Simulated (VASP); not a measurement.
# Zn6In6Ga5O24 (a cell with a defect) in VASP: single point with PBE

Aim: the single point of Zn6In6Ga5O24 (a cell with a defect) with PBE.

Program: VASP 6.6.1. These are calculated values, not measurements. Logs are shortened: lines on timing, memory, paths and dates and some standing lists are left out, and cuts for length are marked.

## (1) The cell of the first run

The cell holds a defect, 41 atoms: a = 5.821 Å, b = 8.927 Å, c = 10.082 Å, α = 90.00°, β = 90.00°, γ = 102.55°.

## (2) Single point, PBE, collinear spin

Input file INCAR:

```
SYSTEM = Zn6In6Ga5O24
PREC = Accurate
ENCUT = 520
EDIFF = 1E-6
ISMEAR = 0
SIGMA = 0.05
LREAL = Auto
LASPH = .True.
NELM = 200
ALGO = Normal
ISIF = 2
LWAVE = .False.
LCHARG = .False.
ISPIN = 2
MAGMOM = 0.1 0.12 0 0 0.1 0 0 0 0 0 0 0 0 0 0 0 0 0.11 0.21 0 0 0.11 0 0.21 0 0 0 0 0 0.23 0.2 0 0 0.23 0 0.43 0.08 0.16 0.08 0 0.16
LORBIT = 11
GGA = PE
NBANDS = 210
NELECT = 360.0
GGA_COMPAT = .False.
NCORE = 4
```

Input file KPOINTS:

```
Automatic mesh
0
Gamma
  2 2 1
  0 0 0
```

Input file POSCAR:

```
Zn6In6Ga5O24
1.0
    0.0000000000      5.8208220000      0.0000010000
    0.0000000000     -1.9402740000      8.7134050000
   10.0819610000      0.0000000000      0.0000000000
Zn In Ga O
6 6 5 24
Direct
    0.2130527282      0.6372563649      0.3374233839
    0.7106555258      0.6326869297      0.1665907283
    0.2203807633      0.6636513574      0.6665832170
    0.7216456602      0.6609912491      0.5034097985
    0.2129821192      0.6371841563     -0.0042518533
    0.7215840655      0.6608933927      0.8297387984
   -0.0009102214     -0.0003558693      0.3330972147
    0.4887156433     -0.0132370997      0.1665412799
    0.0063492858      0.0182460264      0.6666234101
    0.5027770787      0.0108070842      0.4993649885
   -0.0010442537     -0.0004568672      0.0001300514
    0.5026887767      0.0107527434      0.8338452496
    0.2882955993      0.3614015268      0.5003210522
    0.7860407903      0.3557078394      0.3320939803
    0.2882676204      0.3613754001      0.8328259176
    0.7895397802      0.3618136462      0.6665695402
    0.7860036980      0.3556816416      0.0010514418
    0.2908452845      0.8718810057      0.3430731561
    0.7822536660      0.8670017107      0.1665871096
    0.2936268235      0.8918215571      0.6665984811
    0.7965371347      0.8895641292      0.5028715586
    0.2907945058      0.8718429863     -0.0098293395
    0.7964393583      0.8894872017      0.8303031104
    0.1982571379      0.1010546538      0.1666113207
    0.2103869420      0.1345595593      0.4948522455
    0.7085543191      0.1283455344      0.3279095151
    0.2103547114      0.1345188217      0.8383833692
    0.7094403601      0.1354278273      0.6666322829
    0.7084908261      0.1282997475      0.0052622910
    0.1161065201      0.3914405188      0.3485650601
    0.6585061718      0.3905298802      0.1665756448
    0.1227046630      0.3594136681      0.6665730520
    0.6210048633      0.3625934867      0.4996953488
    0.1160520069      0.3913884176     -0.0154195486
    0.6210264762      0.3626941124      0.8334359237
    0.3757785204      0.6368588871      0.1665531347
    0.3739397953      0.5963008632      0.5070955660
    0.8607039108      0.6010877515      0.3384909902
    0.3738905896      0.5962678578      0.8260387965
    0.8686203639      0.5912805521      0.6665361860
    0.8606534949      0.6010803214     -0.0053209030
```

Potentials or basis: VASP PAW PBE potentials, release 64 (Zn, In_d, Ga_d, O).

On the command line:

```
$ cat potpaw_PBE.64/Zn/POTCAR potpaw_PBE.64/In_d/POTCAR potpaw_PBE.64/Ga_d/POTCAR potpaw_PBE.64/O/POTCAR > POTCAR
$ mpirun -np 4 vasp_std > vasp.out
```

OUTCAR:

```text
SYSTEM = Zn6In6Ga5O24
   PREC = Accurate
   ENCUT = 520
   EDIFF = 1E-6
   ISMEAR = 0
   LREAL = Auto
   LASPH = .True.
   NELM = 200
   ISIF = 2
   ISPIN = 2
   LORBIT = 11
   GGA = PE
   NELECT = 360.0

 ion  position               nearest neighbor table
   1  0.213  0.637  0.337-  36 1.97  38 2.01  37 2.02  18 2.05  30 2.15
   2  0.711  0.633  0.167-  36 1.96  41 1.99  38 1.99  19 2.04  31 2.12
   3  0.220  0.664  0.667-  20 1.99  39 1.99  37 1.99  40 2.01
   4  0.722  0.661  0.503-  38 1.97  37 1.98  21 1.99  40 2.01
   5  0.213  0.637  0.996-  36 1.97  41 2.01  39 2.02  22 2.05  34 2.15
   6  0.722  0.661  0.830-  41 1.97  39 1.98  23 1.99  40 2.01
   7  0.999  1.000  0.333-  24 2.13  21 2.19  25 2.23  26 2.24  18 2.24  19 2.27   8 3.33  11 3.36
                            10 3.36  10 3.36   9 3.37   8 3.39
   8  0.489  0.987  0.167-  24 2.16  19 2.20  22 2.24  18 2.24  29 2.27  26 2.28  11 3.33   7 3.33
                            12 3.36  10 3.36  11 3.39   7 3.39
   9  0.006  0.018  0.667-  28 2.21  20 2.21  23 2.22  21 2.22  27 2.22  25 2.23  32 2.97  12 3.36
                            10 3.36  11 3.37   7 3.37  10 3.37  12 3.37
  10  0.503  0.011  0.499-  18 2.21  20 2.21  21 2.21  25 2.22  28 2.22  26 2.23   9 3.36   7 3.36
                             7 3.36   8 3.36   9 3.37  12 3.37
  11  0.999  1.000  0.000-  24 2.13  23 2.19  27 2.23  29 2.24  22 2.24  19 2.27   8 3.33   7 3.36
                            12 3.36  12 3.36   9 3.37   8 3.39
  12  0.503  0.011  0.834-  22 2.21  20 2.21  23 2.21  27 2.22  28 2.22  29 2.23   9 3.36  11 3.36
                            11 3.36   8 3.36   9 3.37  10 3.37
  13  0.288  0.361  0.500-  30 1.88  32 1.93  33 1.93  25 1.98  37 2.05
  14  0.786  0.356  0.332-  31 1.88  30 1.89  33 1.95  26 1.98  38 2.14
  15  0.288  0.361  0.833-  34 1.88  32 1.93  35 1.93  27 1.98  39 2.05
  16  0.790  0.362  0.667-  32 1.94  35 1.95  33 1.95  28 1.97  40 2.00
  17  0.786  0.356  0.001-  31 1.88  34 1.89  35 1.95  29 1.98  41 2.14
  18  0.291  0.872  0.343-   1 2.05  10 2.21   8 2.24   7 2.24
  19  0.782  0.867  0.167-   2 2.04   8 2.20  11 2.27   7 2.27
  20  0.294  0.892  0.667-   3 1.99  12 2.21   9 2.21  10 2.21
  21  0.797  0.890  0.503-   4 1.99   7 2.19  10 2.21   9 2.22
  22  0.291  0.872  0.990-   5 2.05  12 2.21   8 2.24  11 2.24
  23  0.796  0.889  0.830-   6 1.99  11 2.19  12 2.21   9 2.22
[... 4 lines left out ...]
  28  0.709  0.135  0.667-  16 1.97   9 2.21  12 2.22  10 2.22
  29  0.708  0.128  0.005-  17 1.98  12 2.23  11 2.24   8 2.27
  30  0.116  0.391  0.349-  13 1.88  14 1.89   1 2.15
  31  0.659  0.391  0.167-  14 1.88  17 1.88   2 2.12
  32  0.123  0.359  0.667-  15 1.93  13 1.93  16 1.94   9 2.97
  33  0.621  0.363  0.500-  13 1.93  16 1.95  14 1.95
  34  0.116  0.391  0.985-  15 1.88  17 1.89   5 2.15
  35  0.621  0.363  0.833-  15 1.93  16 1.95  17 1.95
  36  0.376  0.637  0.167-   2 1.96   5 1.97   1 1.97
  37  0.374  0.596  0.507-   4 1.98   3 1.99   1 2.02  13 2.05
  38  0.861  0.601  0.338-   4 1.97   2 1.99   1 2.01  14 2.14
  39  0.374  0.596  0.826-   6 1.98   3 1.99   5 2.02  15 2.05
  40  0.869  0.591  0.667-  16 2.00   3 2.01   4 2.01   6 2.01
  41  0.861  0.601  0.995-   6 1.97   2 1.99   5 2.01  17 2.14

  LATTYP: Found a simple monoclinic cell.
 ALAT       =     5.8208220000
 B/A-ratio  =     1.7320510746
 C/A-ratio  =     1.5336010234
 COS(beta)  =    -0.2173531910

  Lattice vectors:

 A1 = (   0.0000000000,   5.8208220000,   0.0000010000)
 A2 = ( -10.0819610000,   0.0000000000,   0.0000000000)
 A3 = (   0.0000000000,  -1.9402740000,   8.7134050000)

Analysis of symmetry for initial positions (statically):
=====================================================================
 Subroutine PRICEL returns:
 Original cell was already a primitive cell.

 Routine SETGRP: Setting up the symmetry group for a
 simple monoclinic supercell.

 Subroutine GETGRP returns: Found  1 space group operations
 (whereof  1 operations were pure point group operations)
 out of a pool of  4 trial point group operations.

The static configuration has the point symmetry C_1 .

Analysis of symmetry for dynamics (positions and initial velocities):
=====================================================================
 Subroutine PRICEL returns:
 Original cell was already a primitive cell.

 Routine SETGRP: Setting up the symmetry group for a
 simple monoclinic supercell.

 Subroutine GETGRP returns: Found  1 space group operations
 (whereof  1 operations were pure point group operations)
 out of a pool of  4 trial point group operations.

The dynamic configuration has the point symmetry C_1 .

Analysis of structural, dynamic, and magnetic symmetry:
[... 159 lines left out ...]
   PREC   = accura    normal or accurate (medium, high low for compatibility)
   ISTART =      0    job   : 0-new  1-cont  2-samecut
   ICHARG =      2    charge: 1-file 2-atom 10-const
   ISPIN  =      2    spin polarized calculation?
   LNONCOLLINEAR =      F non collinear calculations
   LSORBIT =      F    spin-orbit coupling
   LASPH  =      T    aspherical Exc in radial PAW
   ENCUT  =  520.0 eV  38.22 Ry    6.18 a.u.  10.82 16.60 18.75*2*pi/ulx,y,z
   NELM   =    200;   NELMIN=  2; NELMDL= -5     # of ELM steps
   EDIFF  = 0.1E-05   stopping-criterion for ELM
   LREAL  =      T    real-space projection
   EDIFFG = 0.1E-04   stopping-criterion for IOM
   NSW    =      0    number of steps for IOM
   IBRION =     -1    ionic relax: 0-MD 1-quasi-New 2-CG
   NFREE  =      0    steps in history (QN), initial steepest desc. (CG)
   ISIF   =      2    stress and relaxation
   ISYM   =      2    0-nonsym 1-usesym 2-fastsym
   POTIM  = 0.5000    time-step for ionic-motion
   TEBEG  =    0.0;   TEEND  =   0.0 temperature during run
   PSTRESS=    0.0 pullay stress
   NELECT =     360.0000    total number of electrons
   NUPDOWN=      -1.0000    fix difference up-down
   EMIN   =  10.00;   EMAX   =-10.00  energy-range for DOS
   EFERMI =   0.00;   METHOD = LEGACY
   ISMEAR =     0;   SIGMA  =   0.05  broadening in eV -4-tet -1-fermi 0-gaus
   EFERMI_NEDOS =   21; number of points for ismear=-14 and -15
   IALGO  =     38    algorithm
   IMIX   =      4    mixing-type and parameters
     AMIX     =   0.40;   BMIX     =  1.00
     AMIX_MAG =   1.60;   BMIX_MAG =  1.00
  volume/ion in A,a.u.               =      12.47        84.16
  Fermi-wavevector in a.u.,A,eV,Ry     =   1.456364  2.752129 28.857901  2.120996
  Thomas-Fermi vector in A             =   2.573291
   LORBIT       =     11    0 simple, 1 ext, 2 COOP (PROOUT), +10 PAW based schemes
   GGA     = PE    functional components
   LHFCALC =     F    Hartree Fock is set to
   AEXX    =    0.0000 exact exchange contribution
   IVDW    =     0    specifies the selected vdW correction
   LEPSILON=     F    determine dielectric tensor
   LRPA    =     F    only Hartree local field effects (RPA)
 spin polarized calculation
 Gauss-broadening in eV      SIGMA  =   0.05
  energy-cutoff  :      520.00
  volume of cell :      511.35
 maximum number of plane-waves:     13782
 NGX is ok and might be reduce to    48

 number of electron     360.0000004 magnetization       1.9997888

 Free energy of the ion-electron system (eV)
  ---------------------------------------------------
  ext. energy  EPLUGINS =         0.00000000
  ---------------------------------------------------
  free energy    TOTEN  =      -212.48297260 eV

  energy without entropy =     -212.46066146  energy(sigma->0) =     -212.47181703

 E-fermi :   3.3870     XC(G=0): -10.8109

 val. band max:        3.3860508364   @ k =   0.0000   0.0000   0.0000
 cond. band min:       3.4050335450   @ k =   0.5000   0.5000   0.0000
 fundamental gap:      0.0189827086
 Fermi energy:         3.3869621097

 spin component 1

 k-point     1 :       0.0000    0.0000    0.0000
  band No.  band energies     occupation
      1     -15.2856      1.00000
      2     -14.8282      1.00000
      3     -14.6980      1.00000
      4     -14.5756      1.00000
      5     -14.4925      1.00000
      6     -14.3023      1.00000
[... 769 lines left out ...]
    191       8.7717      0.00000
    192       9.0322      0.00000
 Fermi energy:         3.3869621097

 spin component 2

 k-point     1 :       0.0000    0.0000    0.0000
  band No.  band energies     occupation
      1     -15.2661      1.00000
      2     -14.8000      1.00000
      3     -14.6737      1.00000
      4     -14.5533      1.00000
      5     -14.4111      1.00000
      6     -14.2706      1.00000
[... 769 lines left out ...]
    191       8.8224      0.00000
    192       9.0767      0.00000
 [bands above 192 left out]

------------------------ aborting loop because EDIFF is reached ----------------------------------------

  FORCE on cell =-STRESS in cart. coord.  units (eV):
  Direction    XX          YY          ZZ          XY          YZ          ZX
  --------------------------------------------------------------------------------------
  -------------------------------------------------------------------------------------
  Total       13.9910181     11.7914132      8.4283197      0.0164784     -0.7336469     -0.0054578
  in kB       43.8371842     36.9452995     26.4079286      0.0516309     -2.2986902     -0.0171007
  external PRESSURE =      35.7301374 kB  Pullay stress =       0.0000000 kB

 VOLUME and BASIS-vectors are now :
 -----------------------------------------------------------------------------
  energy-cutoff  :      520.00
  volume of cell :      511.35
      direct lattice vectors                 reciprocal lattice vectors
     0.000000000  5.820822000  0.000001000     0.000000000  0.171797035  0.038255231
     0.000000000 -1.940274000  8.713405000     0.000000000 -0.000000020  0.114765693
    10.081961000  0.000000000  0.000000000     0.099187053  0.000000000  0.000000000

 POSITION                                       TOTAL-FORCE (eV/Angst)
 -----------------------------------------------------------------------------------
      3.40189      0.00369      5.55267        -0.129041      0.010298     -0.056842
      1.67956      2.90901      5.51286         0.000251     -0.090572     -0.007285
      6.72047     -0.00487      5.78266        -0.001248      0.114063     -0.097783
      5.07536      2.91807      5.75949        -0.104955     -0.035000     -0.082685
     10.03909      0.00342      5.55204         0.125954      0.009968     -0.056317
      8.36539      2.91790      5.75863         0.101307     -0.034163     -0.081027
[... 33 lines left out ...]
      6.71999      3.90884      5.15207         0.004337      0.045266     -0.052441
     10.02832      3.84345      5.23746        -0.109889     -0.079883      0.008713
 -----------------------------------------------------------------------------------
    total drift:                                0.011029      0.004356      0.010243

  FREE ENERGIE OF THE ION-ELECTRON SYSTEM (eV)
  ---------------------------------------------------
  free  energy   TOTEN  =      -212.4829725986 eV

  energy  without entropy=     -212.4606614627  energy(sigma->0) =     -212.47181703

 total charge

# of ion       s       p       d       tot
------------------------------------------
    1        0.439   0.472   9.865  10.776
    2        0.449   0.497   9.851  10.796
    3        0.443   0.462   9.898  10.802
    4        0.446   0.470   9.899  10.815
    5        0.439   0.472   9.865  10.776
    6        0.446   0.470   9.899  10.815
[... 33 lines left out ...]
   40        1.552   3.461   0.000   5.013
   41        1.559   3.441   0.000   5.000
--------------------------------------------------
tot         47.481  92.836 170.676 310.993

 magnetization (x)

# of ion       s       p       d       tot
------------------------------------------
    1       -0.006  -0.004   0.070   0.060
    2       -0.009  -0.006   0.102   0.087
    3       -0.000   0.000   0.003   0.003
    4       -0.001   0.000   0.008   0.008
    5       -0.006  -0.004   0.070   0.060
    6       -0.001   0.000   0.009   0.008
[... 33 lines left out ...]
   40        0.000   0.005   0.000   0.005
   41        0.001   0.103   0.000   0.104
--------------------------------------------------
tot         -0.025   1.478   0.281   1.734
```

Run time: 13 min. Hardware: 4 MPI ranks of Intel Xeon 6975P-C (Granite Rapids), shared host; peak memory 0.38 GiB.

Results:

| Item | Value |
| --- | --- |
| Free energy | -212.4830 eV |
| Largest force | 0.435 eV/Å |
| Net moment | 2.00 μB per cell |
| Site moments | Zn +0.06, +0.09, +0.00, +0.01 (each value once); In -0.00, -0.01 (each value once); Ga -0.00, -0.01 (each value once); O +0.06, +0.16, +0.00, +0.12, +0.01, +0.02, +0.15, +0.14, +0.36, +0.10 (each value once) μB |
| Valence electrons inside the program's atomic spheres | Zn 10.78, 10.80, 10.81 (each value once); In 11.31, 11.28, 11.30 (each value once); Ga 11.68, 11.67, 11.63 (each value once); O 4.98, 4.96, 5.00, 5.02, 5.06, 5.05, 4.94, 5.01 (each value once) |

Forces on the atoms (eV/Å):
```
Zn  -0.129  0.010 -0.057
Zn   0.000 -0.091 -0.007
Zn  -0.001  0.114 -0.098
Zn  -0.105 -0.035 -0.083
Zn   0.126  0.010 -0.056
Zn   0.101 -0.034 -0.081
In  -0.252  0.111 -0.010
In   0.011 -0.122 -0.098
In  -0.010  0.058 -0.034
In  -0.242 -0.060 -0.081
In   0.259  0.105 -0.019
In   0.254 -0.067 -0.070
Ga  -0.306 -0.161  0.257
Ga  -0.207  0.206  0.200
Ga   0.307 -0.164  0.260
Ga  -0.003 -0.011  0.176
Ga   0.205  0.208  0.201
O    0.157  0.015  0.257
O    0.000 -0.016  0.171
O    0.004 -0.011  0.103
O    0.117 -0.004  0.123
O   -0.165  0.016  0.256
O   -0.120 -0.002  0.127
O   -0.004  0.017  0.019
O    0.138  0.013 -0.059
O    0.101 -0.020 -0.078
O   -0.140  0.012 -0.060
O    0.002  0.001 -0.019
O   -0.109 -0.019 -0.073
O    0.159 -0.035 -0.273
O    0.000  0.048 -0.190
O   -0.001 -0.064 -0.122
O    0.134  0.005 -0.114
O   -0.157 -0.035 -0.270
O   -0.133  0.005 -0.115
O    0.006 -0.033  0.028
O    0.186  0.075 -0.042
O    0.104 -0.082  0.012
O   -0.183  0.070 -0.039
O    0.004  0.045 -0.052
O   -0.110 -0.080  0.009
```

Caveat: the k points lie up to 0.62 Å⁻¹ apart; the cell carries a net charge on a neutralising background, which shifts energy and pressure; the cell is charged against a uniform background, so pressure and absolute levels hang on convention; spin-orbit coupling is left out, which moves the levels of the heavy elements.
